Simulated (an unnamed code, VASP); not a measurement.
Al3BSb2 in VASP and in the unnamed code

```
Al B Sb
1.0
     2.14010   -9.22517    0.00000
     2.14010    9.22517    0.00000
     0.00000    0.00000    3.28545
Al B Sb
3 1 2
Cartesian
  2.1401 7.8521 1.6427
  2.1401 -7.8521 1.6427
  2.1401 0.0000 0.0000
  0.0000 0.0000 0.0000
  2.1401 -3.0655 1.6427
  2.1401 3.0655 1.6427
```

Change from the starting cell: species swapped into the Li2BiO3 type (Cmmm, No. 65).

Alike in both runs: functional PBE; k mesh 8 × 8 × 10; occupations gaussian, width 0.1 eV; no spin polarisation.

The unnamed code relaxed the structure, and its values are those at the end. VASP's run is a single point on that final structure, the one shown.

|  | VASP | unnamed code |
| --- | --- | --- |
| version | VASP 6.6.1 | unnamed code |
| potentials or method | VASP PAW PBE potentials, release 64 (Al, B, Sb) | scalar-relativistic, plane waves, PAW |
| plane-wave cutoff (eV) | 520 | 420 |
| valence electrons in the cell | 22 | 42 |

|  | VASP | unnamed code | unnamed code less VASP |
| --- | --- | --- | --- |
| gap on the k mesh at the Fermi level (eV) | none | none | - |
| pressure (GPa) | 0.1 | 0.0 | -0.04 |
| rms of the force components (eV/Å) | 0.012 | 0.000 | -0.0116 |

A gap of «none» marks a metal or a gap that the smearing closes. The functional is the same, so the differences come from potentials, cutoffs and numerics. VASP's potentials hold 22 valence electrons a cell and the unnamed code's 42, so a difference there can come from the potentials and not from the codes.

Spin-orbit coupling is off throughout.

Time and hardware:

- unnamed code: 55 s of wall time on 1 thread of an AMD EPYC 9R45 (Zen 5), started by `dft run input.yaml --threads 1 --pin off --max-ram 2560MiB --backend cpu --events-out ev --progress --plain --runs-dir out`.

Each run was timed once on a host shared with other jobs, which can slow it. The unnamed code's time covers its whole relaxation, of 7 steps. The unnamed code was a development build. These times show the scale of the cost.
